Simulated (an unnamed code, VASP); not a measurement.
**Two plane-wave programs on Al3InN4**

```
CELL_PARAMETERS angstrom
4.28477 0.00000 0.00000
0.00000 4.28477 0.00000
0.00000 0.00000 4.28477
ATOMIC_POSITIONS crystal
Al 0.00000 0.50000 0.00000
Al 0.50000 0.00000 0.00000
Al 0.00000 0.00000 0.50000
In 0.50000 0.50000 0.50000
N 0.00000 0.00000 0.00000
N 0.50000 0.00000 0.50000
N 0.00000 0.50000 0.50000
N 0.50000 0.50000 0.00000
```

Alike in both runs: task relaxation of cell and atoms; functional PBE; k mesh 6 × 6 × 6; occupations gaussian, width 0.02 eV; no spin polarisation.

|  | VASP | unnamed code |
| --- | --- | --- |
| version | VASP 6.6.1 | unnamed code |
| potentials or method | VASP PAW PBE potentials, release 64 (Al, In_d, N) | scalar-relativistic, plane waves, PAW |
| plane-wave cutoff (eV) | 600 | 420 |
| valence electrons in the cell | 42 | 42 |

The unnamed code gave:

```
gap on the k mesh at the Fermi level, each at its own relaxed structure (eV)  : 1.88
relaxed volume (Å³/atom)                                                      : 9.83
relaxed length of the cell vector where the two differ most in proportion (Å) : 4.285
```

Task: Estimate VASP's values.

Result: gap on the k mesh at the Fermi level, each at its own relaxed structure (eV): 1.85; relaxed volume (Å³/atom): 9.83; relaxed length of the cell vector where the two differ most in proportion (Å): 4.285.

Noted on VASP's run: the relaxation stopped at its first step, so nothing moved.

Time and hardware:

|  | VASP | unnamed code |
| --- | --- | --- |
| wall time | not given | 7.9 s |
| run on | 1 core | 1 thread |
| processor | Intel Xeon 8259CL | Intel Xeon Platinum 8259CL (Skylake/Cascade Lake) |
| launch command | `mpirun -np 1 vasp_std > vasp.out` | `dft run input.yaml --threads 1 --pin off --max-ram 2560MiB --backend cpu --events-out ev --progress --plain --runs-dir out` |

Each run was timed once on a host shared with other jobs, which can slow it. The unnamed code's time covers its whole relaxation, of 2 steps. The unnamed code was a development build.
